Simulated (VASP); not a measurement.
# H2RuCl (P4/nmm) in VASP: a series of runs, part 2 of 2

VASP 6.6.1. Earlier steps stand in the parts before.

## Step 4: Single point, PBE

File INCAR:

```
ALGO = Normal
EDIFF = 1E-6
ENCUT = 520
GGA = PE
ISIF = 2
ISMEAR = 0
LASPH = T
LCHARG = T
LELF = T
LREAL = F
LVHAR = T
LWAVE = F
NBANDS = 33
NELM = 60
PREC = Accurate
SIGMA = 0.1
```

File KPOINTS:

```
k-points
0
Gamma
  10 10 6
```

File POSCAR:

```
H2RuCl
1.0
    3.5385144484      0.0000000000      0.0000000000
    0.0000000000      3.5385144484      0.0000000000
    0.0000000000      0.0000000000     11.5091251355
H Ru Cl
4 2 2
Direct
    0.0000000000      0.5000000000      0.0762582321
    0.5000000000      0.0000000000      0.9237417679
    0.0000000000      0.5000000000      0.5108523530
    0.5000000000      0.0000000000      0.4891476470
    0.0000000000      0.0000000000      0.0000000000
    0.5000000000      0.5000000000      0.0000000000
    0.0000000000      0.5000000000      0.6235079140
    0.5000000000      0.0000000000      0.3764920860
```

Potentials or basis: VASP PAW PBE potentials, release 64 (H, Ru_pv, Cl).

Started as:

```console
$ cat potpaw_PBE.64/H/POTCAR potpaw_PBE.64/Ru_pv/POTCAR potpaw_PBE.64/Cl/POTCAR > POTCAR
$ mpirun -np 1 vasp_std > vasp.out
```

OUTCAR:

```text
EDIFF = 1E-6
   ENCUT = 520
   GGA = PE
   ISIF = 2
   ISMEAR = 0
   LASPH = T
   LREAL = F
   NELM = 60
   PREC = Accurate

 ion  position               nearest neighbor table
   1  0.000  0.500  0.076-   5 1.97   6 1.97   5 1.97   6 1.97
   2  0.500  0.000  0.924-   5 1.97   6 1.97   6 1.97   5 1.97
   3  0.000  0.500  0.511-   7 1.30
   4  0.500  0.000  0.489-   8 1.30
   5  0.000  0.000  0.000-   1 1.97   2 1.97   1 1.97   2 1.97   6 2.50   6 2.50   6 2.50   6 2.50

   6  0.500  0.500  0.000-   1 1.97   2 1.97   2 1.97   1 1.97   5 2.50   5 2.50   5 2.50   5 2.50

   7  0.000  0.500  0.624-   3 1.30
   8  0.500  0.000  0.376-   4 1.30

  LATTYP: Found a simple tetragonal cell.
 ALAT       =     3.5385144484
 C/A-ratio  =     3.2525302082

  Lattice vectors:

 A1 = (   3.5385144484,   0.0000000000,   0.0000000000)
 A2 = (   0.0000000000,   3.5385144484,   0.0000000000)
 A3 = (   0.0000000000,   0.0000000000,  11.5091251355)

Analysis of symmetry for initial positions (statically):
=====================================================================
 Subroutine PRICEL returns:
 Original cell was already a primitive cell.

 Routine SETGRP: Setting up the symmetry group for a
 simple tetragonal supercell.

 Subroutine GETGRP returns: Found 16 space group operations
 (whereof  8 operations were pure point group operations)
 out of a pool of 16 trial point group operations.

The static configuration has the point symmetry D_2d.
 The point group associated with its full space group is D_4h.

Analysis of symmetry for dynamics (positions and initial velocities):
=====================================================================
 Subroutine PRICEL returns:
 Original cell was already a primitive cell.
[... 136 lines left out ...]
   ISMEAR =     0;   SIGMA  =   0.10  broadening in eV -4-tet -1-fermi 0-gaus
   EFERMI_NEDOS =   21; number of points for ismear=-14 and -15
   IALGO  =     38    algorithm
   IMIX   =      4    mixing-type and parameters
     AMIX     =   0.40;   BMIX     =  1.00
     AMIX_MAG =   1.60;   BMIX_MAG =  1.00
  volume/ion in A,a.u.               =      18.01       121.56
  Fermi-wavevector in a.u.,A,eV,Ry     =   1.118835  2.114291 17.031659  1.251792
  Thomas-Fermi vector in A             =   2.255469
   LORBIT       =      0    0 simple, 1 ext, 2 COOP (PROOUT), +10 PAW based schemes
   GGA     = PE    functional components
   LHFCALC =     F    Hartree Fock is set to
   AEXX    =    0.0000 exact exchange contribution
   IVDW    =     0    specifies the selected vdW correction
   LEPSILON=     F    determine dielectric tensor
   LRPA    =     F    only Hartree local field effects (RPA)
 non-spin polarized calculation
 Gauss-broadening in eV      SIGMA  =   0.10
  energy-cutoff  :      520.00
  volume of cell :      144.11
 maximum number of plane-waves:      3923
 NGX is ok and might be reduce to    28

 number of electron      46.0000016 magnetization

 Free energy of the ion-electron system (eV)
  ---------------------------------------------------
  ext. energy  EPLUGINS =         0.00000000
  ---------------------------------------------------
  free energy    TOTEN  =       -33.19442304 eV

  energy without entropy =      -33.17413839  energy(sigma->0) =      -33.18428071

 E-fermi :   1.1732     XC(G=0):  -7.9307

 val. band max:        1.1702100022   @ k =   0.3000   0.3000   0.5000
 cond. band min:       1.1819621629   @ k =   0.3000   0.1000   0.0000
 fundamental gap:      0.0117521607
 Fermi energy:         1.1731782512

 k-point     1 :       0.0000    0.0000    0.0000
  band No.  band energies     occupation
      1     -42.0438      2.00000
      2     -42.0438      2.00000
      3     -41.3171      2.00000
      4     -41.1116      2.00000
      5     -41.1116      2.00000
      6     -41.0744      2.00000
[... 853 lines left out ...]
     32       8.9938      0.00000
     33       9.3581      0.00000

 [... further k-points ...]
[... 5 lines left out ...]
  --------------------------------------------------------------------------------------
  -------------------------------------------------------------------------------------
  Total       -0.0790536     -0.0790536     -0.3908798      0.0000000      0.0000000      0.0000000
  in kB       -0.8789167     -0.8789167     -4.3457980      0.0000000      0.0000000      0.0000000
  external PRESSURE =      -2.0345438 kB  Pullay stress =       0.0000000 kB

 VOLUME and BASIS-vectors are now :
 -----------------------------------------------------------------------------
  energy-cutoff  :      520.00
  volume of cell :      144.11
      direct lattice vectors                 reciprocal lattice vectors
     3.538514448  0.000000000  0.000000000     0.282604470  0.000000000  0.000000000
     0.000000000  3.538514448  0.000000000     0.000000000  0.282604470  0.000000000
     0.000000000  0.000000000 11.509125135     0.000000000  0.000000000  0.086887577

 POSITION                                       TOTAL-FORCE (eV/Angst)
 -----------------------------------------------------------------------------------
      0.00000      1.76926      0.87767        -0.000000      0.000000     -0.002214
      1.76926      0.00000     10.63146        -0.000000      0.000000      0.002214
      0.00000      1.76926      5.87946         0.000000      0.000000      0.120405
      1.76926      0.00000      5.62966        -0.000000      0.000000     -0.120405
      0.00000      0.00000      0.00000        -0.000000     -0.000000      0.000000
      1.76926      1.76926      0.00000         0.000000      0.000000      0.000000
      0.00000      1.76926      7.17603        -0.000000      0.000000     -0.115547
      1.76926      0.00000      4.33309        -0.000000     -0.000000      0.115547
 -----------------------------------------------------------------------------------
    total drift:                                0.000000      0.000000     -0.000000

  FREE ENERGIE OF THE ION-ELECTRON SYSTEM (eV)
  ---------------------------------------------------
  free  energy   TOTEN  =       -33.1944230353 eV

  energy  without entropy=      -33.1741383859  energy(sigma->0) =      -33.18428071
```

Wall time 4.8 min (1 thread of Intel Xeon Platinum 8488C (Sapphire Rapids), shared host); peak memory 0.49 GiB.

What came out:

```yaml
Free_energy: -33.1944 eV
Pressure: -0.2 GPa
Largest_force: 0.120 eV/Å
Band_gap_on_the_k_mesh: zero (bands 23 and 24 overlap by 1.63 eV)
```

Forces in eV/Å, atoms in the order of the input:
```
H    0.000  0.000 -0.002
H    0.000  0.000  0.002
H    0.000  0.000  0.120
H    0.000  0.000 -0.120
Ru   0.000  0.000  0.000
Ru   0.000  0.000  0.000
Cl   0.000  0.000 -0.116
Cl   0.000  0.000  0.116
```

## Step 5: Overview

| spin | cell | k mesh | gap on the mesh (eV) | pressure (GPa) | largest force (eV/Å) |
| --- | --- | --- | --- | --- | --- |
| off | a = 3.539, b = 3.539, c = 11.509 Å, 8 atoms, atomic positions A | 10 × 10 × 4 | none | -0.2 | 0.12 |
| collinear, antiferromagnetic start | a = 3.514, b = 3.514, c = 7.554 Å, 8 atoms, atomic positions B | 6 × 6 × 2 | none | -3.0 | 0.28 |
| off | a = 3.539, b = 3.539, c = 11.509 Å, 8 atoms, atomic positions A | 10 × 10 × 6 | none | -0.2 | 0.12 |

Alike in all rows: task single point; level PBE; potentials or basis VASP PAW PBE potentials, release 64 (H, Ru_pv, Cl); cutoff (eV) 520; smearing gaussian 0.1 eV.

Caveats: some runs use coarse meshes.

Absolute energies hang on the potentials; compare differences alone.
